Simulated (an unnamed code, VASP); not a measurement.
Mg4Se in VASP and in the unnamed code

```
Mg Se
1.0
    -2.65340    2.65340    4.54252
     2.65340   -2.65340    4.54252
     2.65340    2.65340   -4.54252
Mg Se
4 1
Direct
  0.70986 0.70986 0.00000
  0.50000 0.00000 0.50000
  0.00000 0.50000 0.50000
  0.29014 0.29014 0.00000
  0.00000 0.00000 0.00000
```

Change from the starting cell: species swapped into the PbF4 type (I4/mmm, No. 139).

Alike in both runs: task relaxation of cell and atoms; functional PBE; k mesh 10 × 10 × 10; occupations gaussian, width 0.1 eV; no spin polarisation.

|  | VASP | unnamed code |
| --- | --- | --- |
| version | VASP 6.6.1 | unnamed code |
| potentials or method | VASP PAW PBE potentials, release 64 (Mg, Se) | scalar-relativistic, plane waves, PAW |
| plane-wave cutoff (eV) | 600 | 420 |
| valence electrons in the cell | 14 | 56 |

|  | VASP | unnamed code | unnamed code less VASP |
| --- | --- | --- | --- |
| gap on the k mesh at the Fermi level, each at its own relaxed structure (eV) | none | none | - |
| relaxed volume (Å³/atom) | 25.55 | 25.62 | +0.068 |
| relaxed length of the cell vector where the two differ most in proportion (Å) | 5.836 | 5.841 | +0.0056 |

A gap of «none» marks a metal or a gap that the smearing closes. VASP's potentials hold 14 valence electrons a cell and the unnamed code's 56, so a difference there can come from the potentials and not from the codes.

How long it took:

|  | VASP | unnamed code |
| --- | --- | --- |
| wall time | not given | 167 s |
| run on | 1 core | 1 thread |
| processor | AMD EPYC 7R13 (Zen 3) | Arm Neoverse V2 |
| launch command | `mpirun -np 1 vasp_std > vasp.out` | `dft run input.yaml --threads 1 --pin off --max-ram 2560MiB --backend cpu --events-out ev --progress --plain --runs-dir out` |

Each run was timed once on a shared host, so it is rough. The unnamed code's time covers its whole relaxation, of 7 steps. The unnamed code was a development build.
